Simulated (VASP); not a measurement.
The system is Hf2Cd.

```
CELL_PARAMETERS angstrom
0.00000 3.85124 3.85124
3.85124 0.00000 3.85124
3.85124 3.85124 0.00000
ATOMIC_POSITIONS crystal
Cd 0.00000 0.00000 0.00000
Cd 0.25000 0.25000 0.25000
Hf 0.62500 0.62500 0.62500
Hf 0.12500 0.62500 0.62500
Hf 0.62500 0.62500 0.12500
Hf 0.62500 0.12500 0.62500
```

Base run:

* Program: VASP 6.6.1
* Functional: r2SCAN
* Dispersion: D3(BJ)
* Potentials or basis: VASP PAW PBE potentials, release 64 (Cd, Hf_pv)
* Cutoff: 550 eV
* k mesh: 4 × 4 × 4
* Occupations: fermi-dirac, width 0.1 eV
* Spin: no spin polarisation

Its results: band gap on the k mesh zero (bands 32 and 33 overlap by 0.02 eV); pressure 14.4 GPa.

Task: The run is repeated on the same cell with these changes: dispersion from D3(BJ) to none. What comes out?

Result: Band gap on the k mesh zero (bands 32 and 33 overlap by 0.02 eV); pressure 16.5 GPa.

Dispersion adds attraction, which lowers the pressure at fixed volume and, as a term added to the energy, leaves the levels alone.

Caveats: the cell stands under pressure; the PAW data sets were made with another functional, which shifts forces and pressure a little; spin-orbit coupling is left out, which moves the levels of the heavy elements; three body term missing (at least some runs).

Wall times with 6 atoms in the input: r2SCAN+D3(BJ) single point, 2.7 min; r2SCAN single point, 4.5 min. They ran on one MPI rank of Intel Xeon 8481C. Launch command: `mpirun -np 1 vasp_std > vasp.out`. This isn't a like-for-like benchmark. The hosts were shared, so the times are rough.
